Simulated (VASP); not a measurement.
# YF5 (P6/mmm) in VASP: single point with PBE

Aim: the single point of YF5 with PBE.

Everything below comes from runs of VASP 6.6.1. Logs are shortened: lines on timing, memory, paths and dates and some standing lists are left out, and cuts for length are marked.

## Step 1: The cell of the first run

The structure is hexagonal, space group P6/mmm (No. 191). Conventional cell: a = 5.858 Å, b = 5.858 Å, c = 6.066 Å, α = 90.00°, β = 90.00°, γ = 120.00°. Within 2.5 Å of Y (site symmetry 6/mmm) lie 2 F at 1.92 Å. Within 3.9 Å of F (site symmetry mmm) lie 8 F at 2.93 to 3.13 Å. Within 2.5 Å of F (site symmetry 6mm) lie 1 Y at 1.92 Å and 1 F at 2.23 Å.

The cell was generated, and may not be a known phase.

## Step 2: Single point, PBE

Contents of INCAR:

```
SYSTEM = YF5
PREC = Accurate
ENCUT = 1350
EDIFF = 1E-6
ISMEAR = 0
SIGMA = 0.1
LREAL = .False.
LASPH = .True.
NELM = 120
ALGO = Normal
ISIF = 2
LWAVE = .False.
LCHARG = .False.
GGA = PE
NBANDS = 32
GGA_COMPAT = .False.
```

Contents of KPOINTS:

```
regular mesh
0
Gamma
  6 6 4
  0 0 0
```

Contents of POSCAR:

```
YF5
1.0
    5.8580345799      0.0000000000      0.0000000000
   -2.9290172899      5.0732067624      0.0000000000
    0.0000000000      0.0000000000      6.0659669224
Y F
1 5
Direct
    0.0000000000      0.0000000000      0.0000000000
    0.5000000000      0.0000000000      0.5000000000
    0.0000000000      0.5000000000      0.5000000000
    0.5000000000      0.5000000000      0.5000000000
    0.0000000000      0.0000000000      0.6839416229
    0.0000000000      0.0000000000      0.3160583771
```

Potentials or basis: VASP PAW PBE potentials, release 64 (Y_sv, F_h).

Started as:

```sh
$ cat potpaw_PBE.64/Y_sv/POTCAR potpaw_PBE.64/F_h/POTCAR > POTCAR
$ mpirun -np 1 vasp_std > vasp.out
```

OUTCAR:

```text
SYSTEM = YF5
   PREC = Accurate
   ENCUT = 1350
   EDIFF = 1E-6
   ISMEAR = 0
   LREAL = .False.
   LASPH = .True.
   NELM = 120
   ISIF = 2
   GGA = PE

 ion  position               nearest neighbor table
   1  0.000  0.000  0.000-   5 1.92   6 1.92
   2  0.500  0.000  0.500-
   3  0.000  0.500  0.500-
   4  0.500  0.500  0.500-
   5  0.000  0.000  0.684-   1 1.92
   6  0.000  0.000  0.316-   1 1.92

  LATTYP: Found a hexagonal cell.
 ALAT       =     5.8580345799
 C/A-ratio  =     1.0354952399

  Lattice vectors:

 A1 = (   5.8580345799,   0.0000000000,   0.0000000000)
 A2 = (  -2.9290172899,   5.0732067624,   0.0000000000)
 A3 = (   0.0000000000,   0.0000000000,   6.0659669224)

Analysis of symmetry for initial positions (statically):
=====================================================================
 Subroutine PRICEL returns:
 Original cell was already a primitive cell.

 Routine SETGRP: Setting up the symmetry group for a
 hexagonal supercell.

 Subroutine GETGRP returns: Found 24 space group operations
 (whereof 24 operations were pure point group operations)
 out of a pool of 24 trial point group operations.

The static configuration has the point symmetry D_6h.

Analysis of symmetry for dynamics (positions and initial velocities):
=====================================================================
 Subroutine PRICEL returns:
 Original cell was already a primitive cell.

 Routine SETGRP: Setting up the symmetry group for a
 hexagonal supercell.

 Subroutine GETGRP returns: Found 24 space group operations
 (whereof 24 operations were pure point group operations)
 out of a pool of 24 trial point group operations.

The dynamic configuration has the point symmetry D_6h.

 Subroutine INISYM returns: Found 24 space group operations
 (whereof 24 operations are pure point group operations),
 and found     1 'primitive' translations

----------------------------------------------------------------------------------------

                                     Primitive cell

  volume of cell :     180.2746

  direct lattice vectors                    reciprocal lattice vectors
     5.858034580  0.000000000  0.000000000     0.170705718  0.098556992  0.000000000
    -2.929017290  5.073206762  0.000000000     0.000000000  0.197113985  0.000000000
     0.000000000  0.000000000  6.065966922     0.000000000  0.000000000  0.164854180

  length of vectors
     5.858034580  5.858034580  6.065966922     0.197113985  0.197113985  0.164854180

  position of ions in fractional coordinates (direct lattice)
     0.000000000  0.000000000  0.000000000
     0.500000000  0.000000000  0.500000000
     0.000000000  0.500000000  0.500000000
     0.500000000  0.500000000  0.500000000
     0.000000000  0.000000000  0.683941623
     0.000000000  0.000000000  0.316058377

  ion indices of the primitive-cell ions
   primitive index   ion index
                 1           1
                 2           2
                 3           3
                 4           4
                 5           5
                 6           6

----------------------------------------------------------------------------------------

 KPOINTS: regular mesh

Automatic generation of k-mesh.
 Grid dimensions read from file:
 generate k-points for:    6    6    4

 Generating k-lattice:

  Cartesian coordinates                     Fractional coordinates (reciprocal lattice)
     0.028450953  0.016426165  0.000000000     0.166666667  0.000000000  0.000000000
     0.000000000  0.032852331  0.000000000     0.000000000  0.166666667  0.000000000
     0.000000000  0.000000000  0.041213545     0.000000000  0.000000000  0.250000000

  Length of vectors
     0.032852331  0.032852331  0.041213545

  Shift w.r.t. Gamma in fractional coordinates (k-lattice)
     0.000000000  0.000000000  0.000000000

 Subroutine IBZKPT returns following result:
 ===========================================

 Found     21 irreducible k-points:

 Following reciprocal coordinates:
            Coordinates               Weight
  0.000000  0.000000  0.000000      1.000000
  0.166667 -0.000000  0.000000      6.000000
  0.333333  0.000000  0.000000      6.000000
  0.500000  0.000000  0.000000      3.000000
  0.166667  0.166667  0.000000      6.000000
  0.333333  0.166667  0.000000     12.000000
[... 13 lines left out ...]
  0.333333  0.166667  0.500000     12.000000
  0.333333  0.333333  0.500000      2.000000
   k-points           NKPTS =     21   k-points in BZ     NKDIM =     21   number of bands    NBANDS=     32
   number of dos      NEDOS =    301   number of ions     NIONS =      6
   total plane-waves  NPLWV = 392000
   dimension x,y,z NGX =    70 NGY =   70 NGZ =   80
   dimension x,y,z NGXF=   140 NGYF=  140 NGZF=  160
   ions per type =               1   5
   NGX,Y,Z   is equivalent  to a cutoff of  19.87, 19.87, 21.93 a.u.
   NGXF,Y,Z  is equivalent  to a cutoff of  39.73, 39.73, 43.85 a.u.
 SYSTEM =  YF5
   PREC   = accura    normal or accurate (medium, high low for compatibility)
   ISTART =      0    job   : 0-new  1-cont  2-samecut
   ICHARG =      2    charge: 1-file 2-atom 10-const
   ISPIN  =      1    spin polarized calculation?
   LNONCOLLINEAR =      F non collinear calculations
   LSORBIT =      F    spin-orbit coupling
   LASPH  =      T    aspherical Exc in radial PAW
   ENCUT  = 1350.0 eV  99.22 Ry    9.96 a.u.  17.55 17.55 18.17*2*pi/ulx,y,z
   NELM   =    120;   NELMIN=  2; NELMDL= -5     # of ELM steps
   EDIFF  = 0.1E-05   stopping-criterion for ELM
   LREAL  =      F    real-space projection
   EDIFFG = 0.1E-04   stopping-criterion for IOM
   NSW    =      0    number of steps for IOM
   IBRION =     -1    ionic relax: 0-MD 1-quasi-New 2-CG
   NFREE  =      0    steps in history (QN), initial steepest desc. (CG)
   ISIF   =      2    stress and relaxation
   ISYM   =      2    0-nonsym 1-usesym 2-fastsym
   POTIM  = 0.5000    time-step for ionic-motion
   TEBEG  =    0.0;   TEEND  =   0.0 temperature during run
   PSTRESS=    0.0 pullay stress
   NELECT =      46.0000    total number of electrons
   NUPDOWN=      -1.0000    fix difference up-down
   EMIN   =  10.00;   EMAX   =-10.00  energy-range for DOS
   EFERMI =   0.00;   METHOD = LEGACY
   ISMEAR =     0;   SIGMA  =   0.10  broadening in eV -4-tet -1-fermi 0-gaus
   EFERMI_NEDOS =   21; number of points for ismear=-14 and -15
   IALGO  =     38    algorithm
   IMIX   =      4    mixing-type and parameters
     AMIX     =   0.40;   BMIX     =  1.00
     AMIX_MAG =   1.60;   BMIX_MAG =  1.00
  volume/ion in A,a.u.               =      30.05       202.76
  Fermi-wavevector in a.u.,A,eV,Ry     =   1.038363  1.962222 14.669775  1.078198
  Thomas-Fermi vector in A             =   2.172844
   LORBIT       =      0    0 simple, 1 ext, 2 COOP (PROOUT), +10 PAW based schemes
   GGA     = PE    functional components
   LHFCALC =     F    Hartree Fock is set to
   AEXX    =    0.0000 exact exchange contribution
   IVDW    =     0    specifies the selected vdW correction
   LEPSILON=     F    determine dielectric tensor
   LRPA    =     F    only Hartree local field effects (RPA)
 non-spin polarized calculation
 Gauss-broadening in eV      SIGMA  =   0.10
  energy-cutoff  :     1350.00
  volume of cell :      180.27
 maximum number of plane-waves:     20395
   NGX = 35   NGY = 35   NGZ = 37

 number of electron      46.0000004 magnetization

 Free energy of the ion-electron system (eV)
  ---------------------------------------------------
  ext. energy  EPLUGINS =         0.00000000
  ---------------------------------------------------
  free energy    TOTEN  =       -22.38117179 eV

  energy without entropy =      -22.30427711  energy(sigma->0) =      -22.34272445

 E-fermi :  -3.8636     XC(G=0):  -5.8344

 val. band max:       -3.8776777042   @ k =   0.1667  -0.0000   0.0000
 cond. band min:      -3.8578617379   @ k =   0.1667  -0.0000   0.0000
 fundamental gap:      0.0198159663
 Fermi energy:        -3.8636448044

 k-point     1 :       0.0000    0.0000    0.0000
  band No.  band energies     occupation
      1     -46.1676      2.00000
      2     -27.8622      2.00000
      3     -26.3076      2.00000
      4     -26.3076      2.00000
      5     -24.9260      2.00000
      6     -23.0592      2.00000
[... 24 lines left out ...]
     31       4.6065      0.00000
     32       4.8298      0.00000

 k-point     2 :       0.1667   -0.0000    0.0000
  band No.  band energies     occupation
      1     -46.1676      2.00000
      2     -27.8622      2.00000
      3     -26.3078      2.00000
      4     -26.3076      2.00000
      5     -24.9255      2.00000
      6     -23.0482      2.00000
[... 24 lines left out ...]
     31       4.2500      0.00000
     32       5.0272      0.00000

 k-point     3 :       0.3333    0.0000    0.0000
  band No.  band energies     occupation
      1     -46.1676      2.00000
      2     -27.8622      2.00000
      3     -26.3081      2.00000
      4     -26.3077      2.00000
      5     -24.9245      2.00000
      6     -23.0195      2.00000
[... 24 lines left out ...]
     31       3.7048      0.00000
     32       5.2490      0.00000

 k-point     4 :       0.5000    0.0000    0.0000
  band No.  band energies     occupation
      1     -46.1676      2.00000
      2     -27.8621      2.00000
      3     -26.3082      2.00000
      4     -26.3078      2.00000
      5     -24.9239      2.00000
      6     -22.9966      2.00000
[... 549 lines left out ...]
     31       3.5668      0.00000
     32       4.2350      0.00000

 k-point    20 :       0.3333    0.1667    0.5000
  band No.  band energies     occupation
      1     -46.1675      2.00000
      2     -27.9436      2.00000
      3     -26.3081      2.00000
      4     -26.3078      2.00000
      5     -24.5654      2.00000
      6     -22.9974      2.00000
[... 24 lines left out ...]
     31       3.0037      0.00000
     32       5.0588      0.00000

 k-point    21 :       0.3333    0.3333    0.5000
  band No.  band energies     occupation
      1     -46.1675      2.00000
      2     -27.9436      2.00000
      3     -26.3080      2.00000
      4     -26.3080      2.00000
      5     -24.5654      2.00000
      6     -22.9628      2.00000
[... 24 lines left out ...]
     31       2.1066      0.00000
     32       5.8002      0.00000

------------------------ aborting loop because EDIFF is reached ----------------------------------------

  FORCE on cell =-STRESS in cart. coord.  units (eV):
  Direction    XX          YY          ZZ          XY          YZ          ZX
  --------------------------------------------------------------------------------------
  -------------------------------------------------------------------------------------
  Total       -0.0269696     -0.0269696     -0.0347439     -0.0000000      0.0000000     -0.0000000
  in kB       -0.2396902     -0.2396902     -0.3087842     -0.0000000      0.0000000     -0.0000000
  external PRESSURE =      -0.2627215 kB  Pullay stress =       0.0000000 kB

 VOLUME and BASIS-vectors are now :
 -----------------------------------------------------------------------------
  energy-cutoff  :     1350.00
  volume of cell :      180.27
      direct lattice vectors                 reciprocal lattice vectors
     5.858034580  0.000000000  0.000000000     0.170705718  0.098556992  0.000000000
    -2.929017290  5.073206762  0.000000000     0.000000000  0.197113985  0.000000000
     0.000000000  0.000000000  6.065966922     0.000000000  0.000000000  0.164854180

 POSITION                                       TOTAL-FORCE (eV/Angst)
 -----------------------------------------------------------------------------------
      0.00000      0.00000      0.00000        -0.000000      0.000000      0.000000
      2.92902      0.00000      3.03298        -0.000000      0.000000      0.000000
     -1.46451      2.53660      3.03298        -0.000000      0.000000      0.000000
      1.46451      2.53660      3.03298        -0.000000      0.000000      0.000000
      0.00000      0.00000      4.14877        -0.000000     -0.000000     -0.072195
      0.00000      0.00000      1.91720         0.000000     -0.000000      0.072195
 -----------------------------------------------------------------------------------
    total drift:                               -0.000000     -0.000000      0.000000

  FREE ENERGIE OF THE ION-ELECTRON SYSTEM (eV)
  ---------------------------------------------------
  free  energy   TOTEN  =       -22.3811717947 eV

  energy  without entropy=      -22.3042771068  energy(sigma->0) =      -22.34272445
```

It took 18 min on 1 thread of Intel Xeon Platinum 8559C (Emerald Rapids), shared host; peak memory 1 GiB.

What came out:

```
Free energy            : -22.3812 eV
Pressure               : 0.0 GPa
Largest force          : 0.072 eV/Å
Band gap on the k mesh : zero (bands 23 and 24 overlap by 0.19 eV)
```

Forces on the atoms (eV/Å):
```
Y    0.000  0.000  0.000
F    0.000  0.000  0.000
F    0.000  0.000  0.000
F    0.000  0.000  0.000
F    0.000  0.000 -0.072
F    0.000  0.000  0.072
```
